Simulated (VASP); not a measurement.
Here is a VASP 6.6.1 calculation.

Contents of INCAR:

```
SYSTEM = Ga4AsP3
ALGO = Normal ; EDIFF = 1E-6
ENCUT = 520 ; GGA = PE
ISIF = 2 ; ISMEAR = 0
LASPH = .True. ; LCHARG = .True.
LELF = .True. ; LREAL = .False.
LVHAR = .True. ; LWAVE = .False.
NBANDS = 46 ; NELM = 80
PREC = Accurate ; SIGMA = 0.1
```

The input KPOINTS:

```
k-points
0
Gamma
  4 4 2
  0 0 0
```

The input POSCAR:

```
Ga4AsP3
1.0
    3.9346742000      0.0000000000      0.0000000000
    0.0000000000      3.9346742000      0.0000000000
    0.0000000000      0.0000000000     11.1296025000
Ga P As
4 3 1
Direct
    0.5000000000      0.0000000000      0.8679640000
    0.0000000000      0.5000000000      0.6225670000
    0.5000000000      0.0000000000      0.3774330000
    0.0000000000      0.5000000000      0.1320360000
    0.0000000000      0.0000000000      0.5000000000
    0.5000000000      0.5000000000      0.2546580000
    0.5000000000      0.5000000000      0.7453420000
    0.0000000000      0.0000000000      0.0000000000
```

Potentials or basis: VASP PAW PBE potentials, release 64 (Ga_d, P, As).

The run is started by

```bash
$ cat potpaw_PBE.64/Ga_d/POTCAR potpaw_PBE.64/P/POTCAR potpaw_PBE.64/As/POTCAR > POTCAR
$ mpirun -np 1 vasp_std > vasp.out
```

Question: Estimate the pressure.

Answer: 0.1 GPa.

Question: Predict the largest force.

Answer: 0.008 eV/Å.

Stress tensor (GPa, compression positive):
```
 0.44  0.00  0.00
 0.00  0.44  0.00
 0.00  0.00 -0.46
```

Time and hardware: the PBE single point behind this (8 atoms in its input) needed 61 s (wall time) on one MPI rank of Intel Xeon Platinum 8559C (Emerald Rapids). The host was shared with other jobs, which can slow a run.
